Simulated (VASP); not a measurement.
# AlCo (Pm-3m) in VASP: notebook

AlCo is run at these levels: PBEsol; tasks: single point.

All numbers are computed with VASP 6.6.1; they aren't measurements. Logs are shortened: lines on timing, memory, paths and dates and some standing lists are left out, and cuts for length are marked.

**1. The cell of the first run**

It takes space group Pm-3m (No. 221, cubic). The conventional cell has a = 2.735 Å, b = 2.735 Å, c = 2.735 Å, α = 90.00°, β = 90.00°, γ = 90.00°. Al (site symmetry m-3m) has 8 Co at 2.37 Å and 6 Al at 2.73 Å within 3.1 Å. Within 3.1 Å of Co (site symmetry m-3m) lie 8 Al at 2.37 Å and 6 Co at 2.73 Å.

**2. Single point, PBEsol (strain -0.030 along x and y, -0.030 along z)**

Contents of INCAR:

```
SYSTEM = AlCo
PREC     = Accurate       ! precision mode
ENCUT    = 520            ! plane-wave cutoff, eV
EDIFF    = 1E-7           ! SCF threshold, eV
ISMEAR   = 0              ! smearing method
SIGMA    = 0.15           ! smearing width, eV
LREAL    = .FALSE.        ! projectors in reciprocal space
LASPH    = .TRUE.         ! aspherical terms in the spheres
NELM     = 80             ! most SCF steps
ALGO     = Normal         ! electronic algorithm
ISIF     = 2              ! what is computed and relaxed
LWAVE    = .FALSE.        ! write WAVECAR
LCHARG   = .TRUE.         ! write CHGCAR
GGA      = PS             ! functional
LELF     = .TRUE.         ! ELF
LVHAR    = .TRUE.       
NBANDS   = 13             ! bands
```

Contents of KPOINTS:

```
Automatic mesh
0
G
  16 16 16
  0 0 0
```

Contents of POSCAR:

```
AlCo
1.0
    2.7348211137      0.0000000000      0.0000000000
    0.0000000000      2.7348211137      0.0000000000
    0.0000000000      0.0000000000      2.7348211137
Al Co
1 1
Direct
    0.0000000000      0.0000000000      0.0000000000
    0.5000000000      0.5000000000      0.5000000000
```

Potentials or basis: VASP PAW PBE potentials, release 64 (Al, Co).

On the command line:

```
cat potpaw_PBE.64/Al/POTCAR potpaw_PBE.64/Co/POTCAR > POTCAR
mpirun -np 1 vasp_std > vasp.out
```

OUTCAR:

```text
SYSTEM = AlCo
   PREC = Accurate
   ENCUT = 520
   EDIFF = 1E-7
   ISMEAR = 0
   LREAL = .FALSE.
   LASPH = .TRUE.
   NELM = 80
   ISIF = 2
   GGA = PS

 ion  position               nearest neighbor table
   1  0.000  0.000  0.000-   2 2.37   2 2.37   2 2.37   2 2.37   2 2.37   2 2.37   2 2.37   2 2.37

   2  0.500  0.500  0.500-   1 2.37   1 2.37   1 2.37   1 2.37   1 2.37   1 2.37   1 2.37   1 2.37

  LATTYP: Found a simple cubic cell.
 ALAT       =     2.7348211137

  Lattice vectors:

 A1 = (   2.7348211137,   0.0000000000,   0.0000000000)
 A2 = (   0.0000000000,   2.7348211137,   0.0000000000)
 A3 = (   0.0000000000,   0.0000000000,   2.7348211137)

Analysis of symmetry for initial positions (statically):
=====================================================================
 Subroutine PRICEL returns:
 Original cell was already a primitive cell.

 Routine SETGRP: Setting up the symmetry group for a
 simple cubic supercell.

 Subroutine GETGRP returns: Found 48 space group operations
 (whereof 48 operations were pure point group operations)
 out of a pool of 48 trial point group operations.

The static configuration has the point symmetry O_h .

Analysis of symmetry for dynamics (positions and initial velocities):
=====================================================================
 Subroutine PRICEL returns:
 Original cell was already a primitive cell.

 Routine SETGRP: Setting up the symmetry group for a
 simple cubic supercell.

 Subroutine GETGRP returns: Found 48 space group operations
 (whereof 48 operations were pure point group operations)
 out of a pool of 48 trial point group operations.

The dynamic configuration has the point symmetry O_h .

 Subroutine INISYM returns: Found 48 space group operations
 (whereof 48 operations are pure point group operations),
 and found     1 'primitive' translations

----------------------------------------------------------------------------------------

                                     Primitive cell

  volume of cell :      20.4544

  direct lattice vectors                    reciprocal lattice vectors
     2.734821114  0.000000000  0.000000000     0.365654629  0.000000000  0.000000000
     0.000000000  2.734821114  0.000000000     0.000000000  0.365654629  0.000000000
     0.000000000  0.000000000  2.734821114     0.000000000  0.000000000  0.365654629

  length of vectors
     2.734821114  2.734821114  2.734821114     0.365654629  0.365654629  0.365654629

  position of ions in fractional coordinates (direct lattice)
     0.000000000  0.000000000  0.000000000
     0.500000000  0.500000000  0.500000000

  ion indices of the primitive-cell ions
   primitive index   ion index
                 1           1
                 2           2

----------------------------------------------------------------------------------------

 KPOINTS: Automatic mesh

Automatic generation of k-mesh.
 Grid dimensions read from file:
 generate k-points for:   16   16   16

 Generating k-lattice:

  Cartesian coordinates                     Fractional coordinates (reciprocal lattice)
     0.022853414  0.000000000  0.000000000     0.062500000  0.000000000  0.000000000
     0.000000000  0.022853414  0.000000000     0.000000000  0.062500000  0.000000000
     0.000000000  0.000000000  0.022853414     0.000000000  0.000000000  0.062500000

  Length of vectors
     0.022853414  0.022853414  0.022853414

  Shift w.r.t. Gamma in fractional coordinates (k-lattice)
     0.000000000  0.000000000  0.000000000

 Subroutine IBZKPT returns following result:
 ===========================================

 Found    165 irreducible k-points:

 Following reciprocal coordinates:
            Coordinates               Weight
  0.000000  0.000000  0.000000      1.000000
  0.062500  0.000000  0.000000      6.000000
  0.125000  0.000000  0.000000      6.000000
  0.187500  0.000000  0.000000      6.000000
  0.250000  0.000000  0.000000      6.000000
  0.312500  0.000000  0.000000      6.000000
[... 16 lines left out ...]
  0.437500  0.125000  0.000000     24.000000
  0.500000  0.125000  0.000000     12.000000
 [... further k-points ...]
   k-points           NKPTS =    165   k-points in BZ     NKDIM =    165   number of bands    NBANDS=     13
   number of dos      NEDOS =    301   number of ions     NIONS =      2
   total plane-waves  NPLWV =   8000
   dimension x,y,z NGX =    20 NGY =   20 NGZ =   20
   dimension x,y,z NGXF=    40 NGYF=   40 NGZF=   40
   ions per type =               1   1
   NGX,Y,Z   is equivalent  to a cutoff of  12.16, 12.16, 12.16 a.u.
   NGXF,Y,Z  is equivalent  to a cutoff of  24.32, 24.32, 24.32 a.u.
 SYSTEM =  AlCo
   PREC   = accura    normal or accurate (medium, high low for compatibility)
   ISTART =      0    job   : 0-new  1-cont  2-samecut
   ICHARG =      2    charge: 1-file 2-atom 10-const
   ISPIN  =      1    spin polarized calculation?
   LNONCOLLINEAR =      F non collinear calculations
   LSORBIT =      F    spin-orbit coupling
   LASPH  =      T    aspherical Exc in radial PAW
   ENCUT  =  520.0 eV  38.22 Ry    6.18 a.u.   5.08  5.08  5.08*2*pi/ulx,y,z
   NELM   =     80;   NELMIN=  2; NELMDL= -5     # of ELM steps
   EDIFF  = 0.1E-06   stopping-criterion for ELM
   LREAL  =      F    real-space projection
   EDIFFG = 0.1E-05   stopping-criterion for IOM
   NSW    =      0    number of steps for IOM
   IBRION =     -1    ionic relax: 0-MD 1-quasi-New 2-CG
   NFREE  =      0    steps in history (QN), initial steepest desc. (CG)
   ISIF   =      2    stress and relaxation
   ISYM   =      2    0-nonsym 1-usesym 2-fastsym
   POTIM  = 0.5000    time-step for ionic-motion
   TEBEG  =    0.0;   TEEND  =   0.0 temperature during run
   PSTRESS=    0.0 pullay stress
   NELECT =      12.0000    total number of electrons
   NUPDOWN=      -1.0000    fix difference up-down
   EMIN   =  10.00;   EMAX   =-10.00  energy-range for DOS
   EFERMI =   0.00;   METHOD = LEGACY
   ISMEAR =     0;   SIGMA  =   0.15  broadening in eV -4-tet -1-fermi 0-gaus
   EFERMI_NEDOS =   21; number of points for ismear=-14 and -15
   IALGO  =     38    algorithm
   IMIX   =      4    mixing-type and parameters
     AMIX     =   0.40;   BMIX     =  1.00
     AMIX_MAG =   1.60;   BMIX_MAG =  1.00
  volume/ion in A,a.u.               =      10.23        69.02
  Fermi-wavevector in a.u.,A,eV,Ry     =   1.370481  2.589833 25.554706  1.878218
  Thomas-Fermi vector in A             =   2.496263
   LORBIT       =      0    0 simple, 1 ext, 2 COOP (PROOUT), +10 PAW based schemes
   GGA     = PS    functional components
   LHFCALC =     F    Hartree Fock is set to
   AEXX    =    0.0000 exact exchange contribution
   IVDW    =     0    specifies the selected vdW correction
   LEPSILON=     F    determine dielectric tensor
   LRPA    =     F    only Hartree local field effects (RPA)
 non-spin polarized calculation
 Gauss-broadening in eV      SIGMA  =   0.15
  energy-cutoff  :      520.00
  volume of cell :       20.45
 maximum number of plane-waves:       563
   NGX = 11   NGY = 11   NGZ = 11

 number of electron      12.0000009 magnetization

 Free energy of the ion-electron system (eV)
  ---------------------------------------------------
  ext. energy  EPLUGINS =         0.00000000
  ---------------------------------------------------
  free energy    TOTEN  =       -12.95269092 eV

  energy without entropy =      -12.94520135  energy(sigma->0) =      -12.94894613

 E-fermi :  12.1944     XC(G=0): -13.0056

 val. band max:       12.1899358868   @ k =   0.5000   0.4375   0.1875
 cond. band min:      12.2155702226   @ k =   0.4375   0.4375   0.1250
 fundamental gap:      0.0256343358
 Fermi energy:        12.1944284197

 k-point     1 :       0.0000    0.0000    0.0000
  band No.  band energies     occupation
      1       0.2647      2.00000
      2       8.6054      2.00000
      3       8.6054      2.00000
      4      11.2214      2.00000
      5      11.2214      2.00000
      6      11.2214      2.00000
      7      18.8202      0.00000
      8      18.8202      0.00000
      9      18.8202      0.00000
     10      21.4760      0.00000
     11      21.4760      0.00000
     12      29.8799      0.00000
     13      35.3677      0.00000

 k-point     2 :       0.0625    0.0000    0.0000
  band No.  band energies     occupation
      1       0.3458      2.00000
      2       8.6024      2.00000
      3       8.6301      2.00000
      4      11.1739      2.00000
      5      11.1739      2.00000
      6      11.2265      2.00000
      7      17.9989      0.00000
      8      18.9334      0.00000
      9      18.9334      0.00000
     10      21.4546      0.00000
     11      22.2565      0.00000
     12      30.1150      0.00000
     13      34.4066      0.00000

 k-point     3 :       0.1250    0.0000    0.0000
  band No.  band energies     occupation
      1       0.5878      2.00000
      2       8.5772      2.00000
      3       8.7011      2.00000
      4      11.0436      2.00000
      5      11.0436      2.00000
      6      11.2413      2.00000
      7      16.5777      0.00000
      8      19.2613      0.00000
      9      19.2613      0.00000
     10      21.3915      0.00000
     11      23.5470      0.00000
     12      30.8368      0.00000
     13      32.8644      0.00000
[... 305 lines left out ...]
 k-point    23 :       0.4375    0.1250    0.0000
  band No.  band energies     occupation
      1       4.2244      2.00000
      2       6.1842      2.00000
      3       9.3569      2.00000
      4      10.1021      2.00000
      5      10.2555      2.00000
      6      11.1961      2.00000
      7      12.5039      0.00353
      8      19.7178      0.00000
      9      21.6652      0.00000
     10      23.4333      0.00000
     11      25.2651      0.00000
     12      26.0596      0.00000
     13      29.7009      0.00000

 k-point    24 :       0.5000    0.1250    0.0000
  band No.  band energies     occupation
      1       5.1621      2.00000
      2       5.2293      2.00000
      3       9.3998      2.00000
      4      10.0710      2.00000
      5      10.2227      2.00000
      6      11.2019      2.00000
      7      12.4224      0.03159
      8      20.0032      0.00000
      9      21.4374      0.00000
     10      24.0375      0.00000
     11      25.1169      0.00000
     12      25.3686      0.00000
     13      29.9537      0.00000

 [... further k-points ...]
[... 5 lines left out ...]
  --------------------------------------------------------------------------------------
  -------------------------------------------------------------------------------------
  Total        2.8883999      2.8883999      2.8883999      0.0000000     -0.0000000      0.0000000
  in kB      226.2461170    226.2461170    226.2461170      0.0000000     -0.0000000      0.0000000
  external PRESSURE =     226.2461170 kB  Pullay stress =       0.0000000 kB

 VOLUME and BASIS-vectors are now :
 -----------------------------------------------------------------------------
  energy-cutoff  :      520.00
  volume of cell :       20.45
      direct lattice vectors                 reciprocal lattice vectors
     2.734821114  0.000000000  0.000000000     0.365654629  0.000000000  0.000000000
     0.000000000  2.734821114  0.000000000     0.000000000  0.365654629  0.000000000
     0.000000000  0.000000000  2.734821114     0.000000000  0.000000000  0.365654629

 POSITION                                       TOTAL-FORCE (eV/Angst)
 -----------------------------------------------------------------------------------
      0.00000      0.00000      0.00000         0.000000      0.000000      0.000000
      1.36741      1.36741      1.36741         0.000000      0.000000      0.000000
 -----------------------------------------------------------------------------------
    total drift:                               -0.000000      0.000000     -0.000000

  FREE ENERGIE OF THE ION-ELECTRON SYSTEM (eV)
  ---------------------------------------------------
  free  energy   TOTEN  =       -12.9526909237 eV

  energy  without entropy=      -12.9452013455  energy(sigma->0) =      -12.94894613
```

It took 26 s on 1 thread of Intel Xeon 8259CL, shared host; peak memory 0.16 GiB.

What came out:

```
Free energy            : -12.9527 eV
Pressure               : 22.6 GPa
Band gap on the k mesh : zero (bands 6 and 7 overlap by 2.66 eV)
```

Levels at points of the mesh, in eV from the Fermi level:
```csv
k point,band 2,band 3,band 4,band 5,band 6,band 7,band 8,band 9,band 10,band 11
"(0.00, 0.00, 0.00)",-3.59,-3.59,-0.97,-0.97,-0.97,6.63,6.63,6.63,9.28,9.28
"(0.50, 0.00, 0.00)",-7.19,-2.88,-2.00,-2.00,-0.84,0.24,8.56,11.30,11.30,13.08
"(0.50, 0.50, 0.00)",-3.61,-2.92,-2.92,-1.79,-1.79,-0.29,2.80,4.28,14.25,16.95
"(0.50, 0.50, 0.50)",-4.54,-4.54,-0.24,-0.24,2.37,2.37,2.37,5.36,6.09,6.09
```

Caveat: the cell differs from its parent crystal (strain -0.030 along x and y, -0.030 along z); the cell stands under pressure; the PAW data sets were made with another functional, which shifts forces and pressure a little; the run has no spin polarisation. Spin polarisation is off, so any magnetic state and its effect on volume and gap are missing.

**3. Single point, PBEsol (strain -0.015 along x and y, -0.015 along z)**

Contents of INCAR:

```
ALGO = Fast
EDIFF = 1E-6
ENCUT = 520
GGA = PS
ISIF = 2
ISMEAR = 0
LASPH = T
LCHARG = T
LELF = T
LREAL = F
LVHAR = T
LWAVE = F
NBANDS = 13
NELM = 60
PREC = Accurate
SIGMA = 0.15
```

Contents of KPOINTS:

```
k-points
0
Gamma
  16 16 16
```

Contents of POSCAR:

```
AlCo
1.0
    2.7771121618      0.0000000000      0.0000000000
    0.0000000000      2.7771121618      0.0000000000
    0.0000000000      0.0000000000      2.7771121618
Al Co
1 1
Direct
    0.0000000000      0.0000000000      0.0000000000
    0.5000000000      0.5000000000      0.5000000000
```

Potentials or basis: VASP PAW PBE potentials, release 64 (Al, Co).

On the command line:

```
cat potpaw_PBE.64/Al/POTCAR potpaw_PBE.64/Co/POTCAR > POTCAR
mpirun -np 1 vasp_std > vasp.out
```

Wall time 49 s (1 thread of Intel Xeon 8259CL, shared host); peak memory 0.18 GiB.

Results (log left out):

```
Free energy            : -13.0513 eV
Pressure               : 10.0 GPa
Band gap on the k mesh : zero (bands 6 and 7 overlap by 2.64 eV)
```

Levels at points of the mesh, in eV from the Fermi level:
```
           k point  band 3  band 4  band 5  band 6  band 7  band 8  band 9  band 10
(0.00, 0.00, 0.00)   -3.35   -0.91   -0.91   -0.91    6.37    6.37    6.37     9.09
(0.50, 0.00, 0.00)   -2.68   -1.88   -1.88   -0.78    0.21    8.51   11.03    11.03
(0.50, 0.50, 0.00)   -2.83   -2.83   -1.66   -1.66   -0.27    2.65    3.98    13.69
(0.50, 0.50, 0.50)   -4.30   -0.23   -0.23    2.37    2.37    2.37    4.89     5.81
```

Caveat: the cell differs from its parent crystal (strain -0.015 along x and y, -0.015 along z); the cell stands under pressure; the PAW data sets were made with another functional, which shifts forces and pressure a little; the run has no spin polarisation.

**4. Single point, PBEsol (strain +0.015 along x and y, +0.015 along z)**

Contents of INCAR:

```
ALGO = Normal ; EDIFF = 1E-6
ENCUT = 520 ; GGA = PS
ISIF = 2 ; ISMEAR = 0
LASPH = True ; LCHARG = True
LELF = True ; LREAL = False
LVHAR = True ; LWAVE = False
NBANDS = 13 ; NELM = 100
PREC = Accurate ; SIGMA = 0.15
```

KPOINTS is that of step 3.

Contents of POSCAR:

```
AlCo
1.0
    2.8616942581      0.0000000000      0.0000000000
    0.0000000000      2.8616942581      0.0000000000
    0.0000000000      0.0000000000      2.8616942581
Al Co
1 1
Direct
    0.0000000000      0.0000000000      0.0000000000
    0.5000000000      0.5000000000      0.5000000000
```

On the command line:

```
cat potpaw_PBE.64/Al/POTCAR potpaw_PBE.64/Co/POTCAR > POTCAR
mpirun -np 1 vasp_std > vasp.out
```

Run time: 37 s. Hardware: 1 thread of Intel Xeon 8259CL, shared host; peak memory 0.18 GiB.

It converged, with:

```yaml
Free_energy: -13.0641 eV
Pressure: -7.2 GPa
Band_gap_on_the_k_mesh: zero (bands 6 and 7 overlap by 2.62 eV)
```

Levels at points of the mesh, in eV from the Fermi level:
| k point | band 3 | band 4 | band 5 | band 6 | band 7 | band 8 | band 9 | band 10 |
| --- | --- | --- | --- | --- | --- | --- | --- | --- |
| (0.00, 0.00, 0.00) | -2.91 | -0.79 | -0.79 | -0.79 | 5.92 | 5.92 | 5.92 | 8.72 |
| (0.50, 0.00, 0.00) | -2.33 | -1.65 | -1.65 | -0.67 | 0.17 | 8.42 | 10.53 | 10.53 |
| (0.50, 0.50, 0.00) | -2.63 | -2.63 | -1.44 | -1.44 | -0.24 | 2.38 | 3.44 | 12.63 |
| (0.50, 0.50, 0.50) | -3.85 | -0.20 | -0.20 | 2.38 | 2.38 | 2.38 | 4.05 | 5.32 |

Caveat: the cell differs from its parent crystal (strain +0.015 along x and y, +0.015 along z); the cell stands under tension; the PAW data sets were made with another functional, which shifts forces and pressure a little; the run has no spin polarisation. Spin polarisation is off, so any magnetic state and its effect on volume and gap are missing.

**5. The runs side by side**

```tsv
cell	gap on the mesh (eV)	pressure (GPa)
a = 2.735 Å, 2 atoms	none	22.6
a = 2.777 Å, 2 atoms	none	10.0
a = 2.862 Å, 2 atoms	none	-7.2
```

Alike in all rows: task single point; level PBEsol; potentials or basis VASP PAW PBE potentials, release 64 (Al, Co); no spin polarisation; k mesh 16 × 16 × 16; cutoff (eV) 520; smearing gaussian 0.15 eV.

Caveats: the PAW data sets were made with another functional, which shifts forces and pressure a little; the run has no spin polarisation; the cell stands under pressure (at least some runs); the cell stands under tension (at least some runs).

Absolute energies hang on the potentials; compare differences alone.
